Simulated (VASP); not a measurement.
Crystal: Ti.

```xyz
2
Lattice="2.9500 0.0000 0.0000 -1.4750 2.5548 0.0000 0.0000 0.0000 4.6800" Properties=species:S:1:pos:R:3 pbc="T T T"
Ti    0.0000    1.7032    1.1700
Ti    1.4750    0.8516    3.5100
```

Base run:

| Property | Result |
| --- | --- |
| Program | VASP 6.6.1 |
| Functional | r2SCAN |
| Potentials or basis | VASP PAW PBE potentials, release 64 (Ti_sv) |
| Cutoff | 440 eV |
| k mesh | 13 × 13 × 7 |
| Occupations | fermi-dirac, width 0.05 eV |
| Spin | no spin polarisation |

Its results: band gap on the k mesh zero (bands 12 and 13 overlap by 1.23 eV); pressure -2.2 GPa.

**Question.** The run is repeated on the same cell with these changes: functional from r2SCAN to PBEsol; cutoff from 440 eV to 400 eV. What comes out?

**Answer.** Band gap on the k mesh zero (bands 12 and 13 overlap by 1.09 eV); pressure -6.6 GPa.

Caveats: the PAW data sets were made with another functional, which shifts forces and pressure a little; the cell stands under tension (at least some runs).

Time and hardware: of two timed runs behind this (inputs of 2 atoms), the shorter needed 59 s of wall time and the longer 3.5 min, on one MPI rank of Intel Xeon 8481C. Launch command: `mpirun -np 1 vasp_std > vasp.out`. The hosts were shared with other jobs, which can slow a run.
